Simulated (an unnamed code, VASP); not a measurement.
**KCl: VASP beside the unnamed code**

```
K Cl
1.0
     0.00000   -3.12070   -2.90225
    -3.12070    0.00000   -2.90225
     3.12070    3.12070   -5.80451
K Cl
2 2
Cartesian
  0.0000 0.0000 -5.8045
  -3.1207 0.0000 -2.9023
  -0.0773 -0.1716 -8.9382
  0.0773 0.1716 -2.6708
```

Change from the starting cell: mode 7 frozen in at -0.312 Å, normal strain along z -0.0700.

Alike in both runs: task single point; functional PBEsol; k mesh 6 × 6 × 6; occupations gaussian, width 0.05 eV; no spin polarisation.

|  | VASP | unnamed code |
| --- | --- | --- |
| version | VASP 6.6.1 | unnamed code |
| potentials or method | VASP PAW PBE potentials, release 64 (K_sv, Cl) | scalar-relativistic, plane waves, PAW |
| plane-wave cutoff (eV) | 520 | 420 |
| valence electrons in the cell | 32 | 32 |

VASP gave:

- gap on the k mesh at the Fermi level (eV): 5.11
- least direct gap on the mesh (eV): 5.11
- pressure (GPa): 3.4
- traceless stress, the component that is largest in VASP (GPa): 4.83
- rms of the force components (eV/Å): 0.434

Q: What did the unnamed code give for the same quantities?

A: gap on the k mesh at the Fermi level (eV): 5.12; least direct gap on the mesh (eV): 5.12; pressure (GPa): 3.3; traceless stress, the component that is largest in VASP (GPa): 4.73; rms of the force components (eV/Å): 0.426.

VASP's potentials were made for PBE, not for PBEsol. Atom by atom the forces differ by 0.008 eV/Å (rms over components). The functional is the same, so the differences come from potentials, cutoffs and numerics.

Time and hardware:

|  | VASP | unnamed code |
| --- | --- | --- |
| wall time | not given | 6.4 s |
| run on | 1 core | 1 thread |
| processor | Intel Xeon 8259CL | Intel Xeon 6975P-C (Granite Rapids) |
| launch command | `mpirun -np 1 vasp_std > vasp.out` | `dft run input.yaml --threads 1 --pin off --max-ram 2048MiB --backend cpu --events-out ev --progress --plain --runs-dir out` |

Each time is that of a single run on a shared host, so it is rough. A run may also have computed things that aren't shown. The unnamed code was a development build. These times show the scale of the cost.
